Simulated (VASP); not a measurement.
A run of VASP 6.6.1 is set up as follows.

POSCAR

```
CaO
1.0
    0.0000000000      2.2417394459      2.2417394459
    2.2417394459      0.0000000000      2.2417394459
    2.2417394459      2.2417394459      0.0000000000
Ca O
1 1
Direct
    0.0000000000      0.0000000000      0.0000000000
    0.5000000000      0.5000000000      0.5000000000
```

File INCAR.step1:

```
  PREC = Accurate
  ENCUT = 660
  ISMEAR = 0
  SIGMA = 0.02
  LREAL = F
  LASPH = T
  NELM = 120
  NBANDS = 15
  GGA = PE
  ALGO = Normal
  EDIFF = 1E-5
  LWAVE = T
  LCHARG = F
  GGA_COMPAT = F
```

INCAR.step2

```
  PREC = Accurate
  ENCUT = 660
  EDIFF = 1E-6
  ISMEAR = 0
  SIGMA = 0.02
  LREAL = F
  LASPH = T
  NELM = 120
  ALGO = Normal
  ISIF = 2
  LWAVE = F
  LCHARG = T
  METAGGA = R2SCAN
  LMIXTAU = T
  LUSE_VDW = T
  IVDW_NL = 2
  BPARAM = 11.95
  CPARAM = 0.0093
  LELF = T
  LVHAR = T
  NBANDS = 15
  ISTART = 1
  GGA_COMPAT = F
```

The input KPOINTS:

```
regular mesh
0
Gamma
  8 8 8
```

Potentials or basis: VASP PAW PBE potentials, release 64 (Ca_sv, O).

Launch:

```sh
$ cat potpaw_PBE.64/Ca_sv/POTCAR potpaw_PBE.64/O/POTCAR > POTCAR
$ cp INCAR.step1 INCAR
$ mpirun -np 1 vasp_std > vasp.out
$ cp INCAR.step2 INCAR
$ mpirun -np 1 vasp_std > vasp.out
```

Task: Estimate the pressure.

Result: 37.2 GPa.

Task: What does it give for the band gap on the k mesh?

Result: 3.98 eV (least direct gap 4.25 eV).

Caveat: the cell stands under pressure; the PAW data sets were made with another functional, which shifts forces and pressure a little. A k mesh can miss the band edges.

Timing: the VASP run behind this (2 atoms in its input) took 2 min on one MPI rank of Intel Xeon 8481C. The host was shared with other jobs, which can slow a run.
